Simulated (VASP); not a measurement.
Input of a VASP 6.6.1 run:

Contents of INCAR:

```
SYSTEM = SiC
PREC = Accurate ; ENCUT = 520
EDIFF = 1E-6 ; ISMEAR = 0
SIGMA = 0.05 ; LREAL = .False.
LASPH = .True. ; NELM = 80
ALGO = Normal ; ISIF = 2
LWAVE = .False. ; LCHARG = .False.
GGA = PE ; NBANDS = 26
```

KPOINTS

```
Automatic mesh
0
Gamma
  6 6 6
  0 0 0
```

File POSCAR:

```
SiC
1.0
    4.3999029520     -0.0693034002     -0.4086253902
    0.0693034002     -4.6420121251     -0.2345213541
    0.4086253902     -0.2345213541     -4.4415317810
Si C
4 4
Direct
    0.0164877235      0.5101695150      0.5063526830
    0.4997914540     -0.0138170188      0.4926505943
    0.4870456970      0.5157287541      0.0050825362
    0.0133185908     -0.0140893663      0.0015429114
    0.7458764408      0.7356676176      0.7432198812
    0.2339506470      0.2560103379      0.7479499789
    0.2267509190      0.7633679024      0.2311588115
    0.7767785279      0.2469622582      0.2720426035
```

Potentials or basis: VASP PAW PBE potentials, release 64 (Si, C).

The run is started by

```sh
$ cat potpaw_PBE.64/Si/POTCAR potpaw_PBE.64/C/POTCAR > POTCAR
$ mpirun -np 1 vasp_std > vasp.out
```

(1) Predict the band gap on the k mesh.

(2) Predict the pressure.

Answers

(1) zero (bands 16 and 17 overlap by 0.13 eV).

(2) -0.4 GPa.

Caveat: the cell differs from its parent crystal (atoms moved at random and the cell strained at random); the stress differs along the axes, from -12 to 6 GPa; semilocal functionals underestimate gaps, and a narrow one can read as zero; forces of over 1 eV/Å act on the atoms, so gaps and moduli don't describe the material at rest.

Run time: the PBE single point behind this (8 atoms in its input) needed 2.2 min of wall time on one MPI rank of Intel Xeon 6975P-C (Granite Rapids). The host was shared with other jobs, which can slow a run.
